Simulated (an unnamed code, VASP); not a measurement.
## Two plane-wave programs on MgS

```xyz
2
Lattice="0.0000 2.6149 2.6149 2.6149 0.0000 2.6149 2.6149 2.6149 0.0000" Properties=species:S:1:pos:R:3 pbc="T T T"
Mg    0.0000    0.0000    0.0000
S     2.6149    2.6149    2.6149
```

Alike in both runs: functional PBE; k mesh 8 × 8 × 8; no spin polarisation.

The unnamed code relaxed the structure, and its values are those at the end. VASP's run is a single point on that final structure, the one shown.

|  | VASP | unnamed code |
| --- | --- | --- |
| version | VASP 6.6.1 | unnamed code |
| potentials or method | VASP PAW PBE potentials, release 64 (Mg, S) | scalar-relativistic, plane waves, PAW |
| plane-wave cutoff (eV) | 600 | 420 |
| occupations | gaussian, width 0.01 eV | fixed |
| valence electrons in the cell | 8 | 16 |

```tsv
	VASP	unnamed code	unnamed code less VASP
gap on the k mesh at the Fermi level (eV)	2.74	2.76	+0.015
least direct gap on the mesh (eV)	3.59	3.60	+0.012
pressure (GPa)	-0.3	0.0	+0.27
```

VASP's potentials hold 8 valence electrons a cell and the unnamed code's 16, so a difference there can come from the potentials and not from the codes.

Cost of the runs:

|  | unnamed code | VASP |
| --- | --- | --- |
| wall time | 7.2 s | not given |
| run on | 1 thread | 1 core |
| processor | Intel Xeon at 2.5 GHz (Skylake/Cascade Lake) | Intel Xeon 8259CL |
| launch command | `dft run input.yaml --threads 1 --pin off --max-ram 2560MiB --backend cpu --events-out ev --progress --plain --runs-dir out` | `mpirun -np 1 vasp_std > vasp.out` |

Each time is that of a single run on a shared host, so it is rough. The unnamed code's time covers its whole relaxation, of 3 steps. The unnamed code was a development build. These times show the scale of the cost.
